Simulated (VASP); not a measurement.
# SiSO in VASP: settings compared

The runs below take SiSO through single point, with PBE, r2SCAN.

All numbers are computed with VASP 6.6.1; they aren't measurements. Logs are shortened: lines on timing, memory, paths and dates and some standing lists are left out, and cuts for length are marked.

### Step 1. The cell of the first run

The cell holds a slab with vacuum, 3 atoms: a = 2.990 Å, b = 2.990 Å, c = 28.406 Å, α = 90.00°, β = 90.00°, γ = 120.00°.

### Step 2. Single point, PBE

INCAR

```
PREC = Accurate
ENCUT = 520
EDIFF = 1E-7
ISMEAR = 0
SIGMA = 0.01
LREAL = F
LASPH = T
NELM = 60
ALGO = Normal
ISIF = 2
LWAVE = F
LCHARG = T
LDIPOL = T
IDIPOL = 3
DIPOL = 0.5 0.5 0.317
GGA = PE
LELF = T
LVHAR = T
LVACPOTAV = T
NBANDS = 15
```

KPOINTS

```
Automatic mesh
0
Gamma
  12 12 1
```

POSCAR

```
SiSO
1.0
    2.9902932299      0.0000000000      0.0000000000
   -1.4951466149      2.5896699019      0.0000000000
    0.0000000000      0.0000000000     28.4059763536
Si O S
1 1 1
Direct
    0.0000000000      0.0000000000      0.3227333568
    0.3333333333      0.6666666667      0.3529197304
    0.6666666667      0.3333333333      0.2748511188
```

Potentials or basis: VASP PAW PBE potentials, release 64 (Si, O, S).

Run with:

```sh
$ cat potpaw_PBE.64/Si/POTCAR potpaw_PBE.64/O/POTCAR potpaw_PBE.64/S/POTCAR > POTCAR
$ mpirun -np 1 vasp_std > vasp.out
```

OUTCAR:

```text
PREC = Accurate
   ENCUT = 520
   EDIFF = 1E-7
   ISMEAR = 0
   LREAL = F
   LASPH = T
   NELM = 60
   ISIF = 2
   GGA = PE

 ion  position               nearest neighbor table
   1  0.000  0.000  0.323-   2 1.93   2 1.93   2 1.93   3 2.20   3 2.20   3 2.20
   2  0.333  0.667  0.353-   1 1.93   1 1.93   1 1.93
   3  0.667  0.333  0.275-   1 2.20   1 2.20   1 2.20

  LATTYP: Found a hexagonal cell.
 ALAT       =     2.9902932299
 C/A-ratio  =     9.4993949321

  Lattice vectors:

 A1 = (   2.9902932299,   0.0000000000,   0.0000000000)
 A2 = (  -1.4951466149,   2.5896699019,   0.0000000000)
 A3 = (   0.0000000000,   0.0000000000,  28.4059763536)

Analysis of symmetry for initial positions (statically):
=====================================================================
 Subroutine PRICEL returns:
 Original cell was already a primitive cell.

 Routine SETGRP: Setting up the symmetry group for a
 hexagonal supercell.

 Subroutine GETGRP returns: Found  6 space group operations
 (whereof  6 operations were pure point group operations)
 out of a pool of 24 trial point group operations.

The static configuration has the point symmetry C_3v.

Analysis of symmetry for dynamics (positions and initial velocities):
=====================================================================
 Subroutine PRICEL returns:
 Original cell was already a primitive cell.

 Routine SETGRP: Setting up the symmetry group for a
 hexagonal supercell.

 Subroutine GETGRP returns: Found  6 space group operations
 (whereof  6 operations were pure point group operations)
 out of a pool of 24 trial point group operations.

The dynamic configuration has the point symmetry C_3v.

 Subroutine INISYM returns: Found  6 space group operations
 (whereof  6 operations are pure point group operations),
 and found     1 'primitive' translations

----------------------------------------------------------------------------------------

                                     Primitive cell

  volume of cell :     219.9723

  direct lattice vectors                    reciprocal lattice vectors
     2.990293230  0.000000000  0.000000000     0.334415364  0.193074801  0.000000000
    -1.495146615  2.589669902  0.000000000     0.000000000  0.386149601  0.000000000
     0.000000000  0.000000000 28.405976354     0.000000000  0.000000000  0.035203859

  length of vectors
     2.990293230  2.990293230 28.405976354     0.386149601  0.386149601  0.035203859

  position of ions in fractional coordinates (direct lattice)
     0.000000000  0.000000000  0.322733357
     0.333333333  0.666666667  0.352919730
     0.666666667  0.333333333  0.274851119

  ion indices of the primitive-cell ions
   primitive index   ion index
                 1           1
                 2           2
                 3           3

----------------------------------------------------------------------------------------

 KPOINTS: Automatic mesh

Automatic generation of k-mesh.
 Grid dimensions read from file:
 generate k-points for:   12   12    1

 Generating k-lattice:

  Cartesian coordinates                     Fractional coordinates (reciprocal lattice)
     0.027867947  0.016089567  0.000000000     0.083333333  0.000000000  0.000000000
     0.000000000  0.032179133  0.000000000     0.000000000  0.083333333  0.000000000
     0.000000000  0.000000000  0.035203859     0.000000000  0.000000000  1.000000000

  Length of vectors
     0.032179133  0.032179133  0.035203859

  Shift w.r.t. Gamma in fractional coordinates (k-lattice)
     0.000000000  0.000000000  0.000000000

 Subroutine IBZKPT returns following result:
 ===========================================

 Found     19 irreducible k-points:

 Following reciprocal coordinates:
            Coordinates               Weight
  0.000000  0.000000  0.000000      1.000000
  0.083333  0.000000  0.000000      6.000000
  0.166667  0.000000  0.000000      6.000000
  0.250000  0.000000  0.000000      6.000000
  0.333333  0.000000  0.000000      6.000000
  0.416667  0.000000  0.000000      6.000000
[... 11 lines left out ...]
  0.333333  0.250000  0.000000     12.000000
  0.333333  0.333333  0.000000      2.000000
   k-points           NKPTS =     19   k-points in BZ     NKDIM =     19   number of bands    NBANDS=     15
   number of dos      NEDOS =    301   number of ions     NIONS =      3
   total plane-waves  NPLWV = 124416
   dimension x,y,z NGX =    24 NGY =   24 NGZ =  216
   dimension x,y,z NGXF=    48 NGYF=   48 NGZF=  432
   ions per type =               1   1   1
   NGX,Y,Z   is equivalent  to a cutoff of  13.34, 13.34, 12.64 a.u.
   NGXF,Y,Z  is equivalent  to a cutoff of  26.69, 26.69, 25.28 a.u.
 SYSTEM =  unknown system
   PREC   = accura    normal or accurate (medium, high low for compatibility)
   ISTART =      0    job   : 0-new  1-cont  2-samecut
   ICHARG =      2    charge: 1-file 2-atom 10-const
   ISPIN  =      1    spin polarized calculation?
   LNONCOLLINEAR =      F non collinear calculations
   LSORBIT =      F    spin-orbit coupling
   LASPH  =      T    aspherical Exc in radial PAW
   ENCUT  =  520.0 eV  38.22 Ry    6.18 a.u.   5.56  5.56 52.82*2*pi/ulx,y,z
   NELM   =     60;   NELMIN=  2; NELMDL= -5     # of ELM steps
   EDIFF  = 0.1E-06   stopping-criterion for ELM
   LREAL  =      F    real-space projection
   EDIFFG = 0.1E-05   stopping-criterion for IOM
   NSW    =      0    number of steps for IOM
   IBRION =     -1    ionic relax: 0-MD 1-quasi-New 2-CG
   NFREE  =      0    steps in history (QN), initial steepest desc. (CG)
   ISIF   =      2    stress and relaxation
   ISYM   =      2    0-nonsym 1-usesym 2-fastsym
   POTIM  = 0.5000    time-step for ionic-motion
   TEBEG  =    0.0;   TEEND  =   0.0 temperature during run
   PSTRESS=    0.0 pullay stress
   NELECT =      16.0000    total number of electrons
   NUPDOWN=      -1.0000    fix difference up-down
   EMIN   =  10.00;   EMAX   =-10.00  energy-range for DOS
   EFERMI =   0.00;   METHOD = LEGACY
   ISMEAR =     0;   SIGMA  =   0.01  broadening in eV -4-tet -1-fermi 0-gaus
   EFERMI_NEDOS =   21; number of points for ismear=-14 and -15
   IALGO  =     38    algorithm
   IMIX   =      4    mixing-type and parameters
     AMIX     =   0.40;   BMIX     =  1.00
     AMIX_MAG =   1.60;   BMIX_MAG =  1.00
  volume/ion in A,a.u.               =      73.32       494.82
  Fermi-wavevector in a.u.,A,eV,Ry     =   0.683375  1.291391  6.353933  0.467001
  Thomas-Fermi vector in A             =   1.762720
   LORBIT       =      0    0 simple, 1 ext, 2 COOP (PROOUT), +10 PAW based schemes
   GGA     = PE    functional components
   LHFCALC =     F    Hartree Fock is set to
   AEXX    =    0.0000 exact exchange contribution
   IVDW    =     0    specifies the selected vdW correction
   LEPSILON=     F    determine dielectric tensor
   LRPA    =     F    only Hartree local field effects (RPA)
 non-spin polarized calculation
 Gauss-broadening in eV      SIGMA  =   0.01
  energy-cutoff  :      520.00
  volume of cell :      219.97
 maximum number of plane-waves:      6045
 NGX is ok and might be reduce to    24
   NGX = 11   NGY = 11   NGZ =105

 number of electron      16.0000001 magnetization

 dipolmoment           0.000000      0.000000      0.018749 electrons x Angstroem

 Free energy of the ion-electron system (eV)
  ---------------------------------------------------
  ext. energy  EPLUGINS =         0.00000000
  ---------------------------------------------------
  free energy    TOTEN  =       -17.89853394 eV

  energy without entropy =      -17.89853394  energy(sigma->0) =      -17.89853394

 E-fermi :  -3.1833     XC(G=0):  -2.2230

 val. band max:       -3.2476725632   @ k =   0.0000   0.0000   0.0000
 cond. band min:      -1.9078047441   @ k =   0.0000   0.0000   0.0000
 fundamental gap:      1.3398678191
 Fermi energy:        -3.1832541691

 k-point     1 :       0.0000    0.0000    0.0000
  band No.  band energies     occupation
      1     -24.3517      2.00000
      2     -18.8315      2.00000
      3     -10.1993      2.00000
      4      -7.8978      2.00000
      5      -7.8978      2.00000
      6      -6.1459      2.00000
      7      -3.2477      2.00000
      8      -3.2477      2.00000
      9      -1.9078      0.00000
     10       1.6035      0.00000
     11       2.1212      0.00000
     12       2.2493      0.00000
     13       2.6676      0.00000
     14       3.0435      0.00000
     15       3.1829      0.00000

 k-point     2 :       0.0833    0.0000    0.0000
  band No.  band energies     occupation
      1     -24.2790      2.00000
      2     -18.7321      2.00000
      3     -10.1706      2.00000
      4      -8.3096      2.00000
      5      -7.9898      2.00000
      6      -6.0183      2.00000
      7      -4.0210      2.00000
      8      -3.3963      2.00000
      9      -1.5557      0.00000
     10       1.7257      0.00000
     11       2.2479      0.00000
     12       2.3672      0.00000
     13       2.6654      0.00000
     14       2.8232      0.00000
     15       3.3467      0.00000
[... 275 lines left out ...]
      3     -12.8031      2.00000
      4     -10.6413      2.00000
      5      -9.9064      2.00000
      6      -8.5961      2.00000
      7      -6.2295      2.00000
      8      -5.4472      2.00000
      9       0.1720      0.00000
     10       2.7645      0.00000
     11       3.6010      0.00000
     12       4.5909      0.00000
     13       6.1123      0.00000
     14       6.9179      0.00000
     15       7.4898      0.00000

 k-point    19 :       0.3333    0.3333    0.0000
  band No.  band energies     occupation
      1     -22.8999      2.00000
      2     -16.0269      2.00000
      3     -13.0072      2.00000
      4     -10.4902      2.00000
      5      -9.8876      2.00000
      6      -9.2139      2.00000
      7      -6.1711      2.00000
      8      -5.4598      2.00000
      9       0.3404      0.00000
     10       2.4625      0.00000
     11       3.8173      0.00000
     12       4.8170      0.00000
     13       7.5409      0.00000
     14       7.8665      0.00000
     15       7.9706      0.00000

------------------------ aborting loop because EDIFF is reached ----------------------------------------

  FORCE on cell =-STRESS in cart. coord.  units (eV):
  Direction    XX          YY          ZZ          XY          YZ          ZX
  --------------------------------------------------------------------------------------
  -------------------------------------------------------------------------------------
  Total        0.9007546      0.9007546      0.7658735      0.0000000      0.0000000      0.0000000
  in kB        6.5606847      6.5606847      5.5782726      0.0000000      0.0000000      0.0000000
  external PRESSURE =       6.2332140 kB  Pullay stress =       0.0000000 kB

 VOLUME and BASIS-vectors are now :
 -----------------------------------------------------------------------------
  energy-cutoff  :      520.00
  volume of cell :      219.97
      direct lattice vectors                 reciprocal lattice vectors
     2.990293230  0.000000000  0.000000000     0.334415364  0.193074801  0.000000000
    -1.495146615  2.589669902  0.000000000     0.000000000  0.386149601  0.000000000
     0.000000000  0.000000000 28.405976354     0.000000000  0.000000000  0.035203859

 POSITION                                       TOTAL-FORCE (eV/Angst)
 -----------------------------------------------------------------------------------
      0.00000      0.00000      9.16756        -0.000000      0.000000     -0.015447
     -0.00000      1.72645     10.02503         0.000000     -0.000000      0.369232
      1.49515      0.86322      7.80741        -0.000000      0.000000     -0.353785
 -----------------------------------------------------------------------------------
    total drift:                               -0.000000     -0.000000     -0.000048

  FREE ENERGIE OF THE ION-ELECTRON SYSTEM (eV)
  ---------------------------------------------------
  free  energy   TOTEN  =       -17.8985339427 eV

  energy  without entropy=      -17.8985339427  energy(sigma->0) =      -17.89853394

 vacuum level on the upper side and lower side of the slab         2.439         2.000
```

Run time: 1.7 min. Hardware: 1 thread of Intel Xeon Platinum 8488C (Sapphire Rapids), shared host; peak memory 0.36 GiB.

What came out:

- Free energy: -17.8985 eV
- Largest force: 0.369 eV/Å
- Band gap on the k mesh: 1.34 eV

Forces in eV/Å, atoms in the order of the input:
```
Si   0.000  0.000 -0.015
O    0.000  0.000  0.369
S    0.000  0.000 -0.354
```

[end of part 1 of 2]
